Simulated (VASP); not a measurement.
The system is AlAs.

```
CELL_PARAMETERS angstrom
0.00000 2.83040 2.83040
2.83040 0.00000 2.83040
2.83040 2.83040 0.00000
ATOMIC_POSITIONS crystal
As 0.75000 0.75000 0.75000
Al 0.00000 0.00000 0.00000
```

Base run:

- Program: VASP 6.6.1
- Functional: BLYP
- Potentials or basis: VASP PAW PBE potentials, release 64 (As, Al)
- Cutoff: 500 eV
- k mesh: 8 × 8 × 8
- Occupations: fermi-dirac, width 0.05 eV
- Spin: no spin polarisation

Its results: band gap on the k mesh 1.69 eV, indirect (least direct gap 2.11 eV); pressure 5.4 GPa.

Problem. After a change of settings the same cell gave: band gap on the k mesh 1.67 eV, indirect (least direct gap 2.17 eV); pressure 10.7 GPa. Which change was it?
A. functional from BLYP to PBEsol; k mesh from 8 × 8 × 8 to 6 × 6 × 6
B. functional from BLYP to r2SCAN50; cutoff from 500 eV to 440 eV; k mesh from 8 × 8 × 8 to 4 × 4 × 4
C. functional from BLYP to PBE exchange alone
D. functional from BLYP to RPBE; dispersion from none to D4

Solution. C.

Caveats: the PAW data sets were made with another functional, which shifts forces and pressure a little (some runs).

Time and hardware: 12 timed runs behind this (inputs of 2 atoms) took 5.6 s to 3.9 min of wall time each (median 24 s), on one MPI rank of various AMD EPYC and Intel Xeon processors. Among them: PBEsol single point, 5.6 s; r2SCAN50 single point, 3.9 min. This isn't a like-for-like benchmark. The hosts were shared with other jobs, which can slow a run.
